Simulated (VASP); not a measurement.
# Ga4SnS3: single point with PBE

The system is Ga4SnS3.

```xyz
8
Lattice="3.8447 0.0000 0.0000 -1.9223 3.3296 0.0000 0.0000 0.0000 13.8914" Properties=species:S:1:pos:R:3 pbc="T T T"
Ga    1.9223    1.1099    8.4635
Ga    0.0000    2.2197    5.4279
Ga    1.9223    1.1099    3.3709
Ga    0.0000    2.2197   10.5205
Sn    0.0000    0.0000    0.0000
S     0.0000    0.0000    6.9457
S     0.0000    2.2197    1.8544
S     1.9223    1.1099   12.0370
```

- Program: VASP 6.6.1
- Task: single point
- Functional: PBE
- Potentials or basis: VASP PAW PBE potentials, release 64 (Ga_d, Sn_d, S)
- Cutoff: 500 eV
- k mesh: 12 × 12 × 4
- Occupations: gaussian, width 0.1 eV
- Spin: no spin polarisation

```json
{
  "Pressure": "0.0 GPa",
  "Largest force": "0.008 eV/Å",
  "Band gap on the k mesh": "zero (bands 42 and 43 overlap by 1.32 eV)"
}
```

Forces on the atoms (eV/Å):
```
Ga   0.000  0.000  0.008
Ga   0.000  0.000 -0.008
Ga   0.000  0.000  0.002
Ga   0.000  0.000 -0.002
Sn   0.000  0.000  0.000
S    0.000  0.000  0.000
S    0.000  0.000 -0.002
S    0.000  0.000  0.002
```

Levels at points of the mesh, in eV from the Fermi level:
```
           k point  band 40  band 41  band 42  band 43  band 44  band 45
(0.00, 0.00, 0.00)    -2.22    -0.01     0.19     1.81     2.36     2.49
(0.50, 0.00, 0.00)    -2.82    -1.80    -1.72     0.48     0.66     1.43
(0.00, 0.00, 0.50)    -1.20    -0.88     0.78     1.33     2.42     2.42
(0.50, 0.00, 0.50)    -3.07    -1.47    -0.75    -0.54     0.20     1.44
```

It took 14 min on 1 thread of Oxide Virtual Turin-like Processor, with other jobs on the host, peak memory 0.57 GiB.

Caveat: spin-orbit coupling is left out, which moves the levels of the heavy elements.
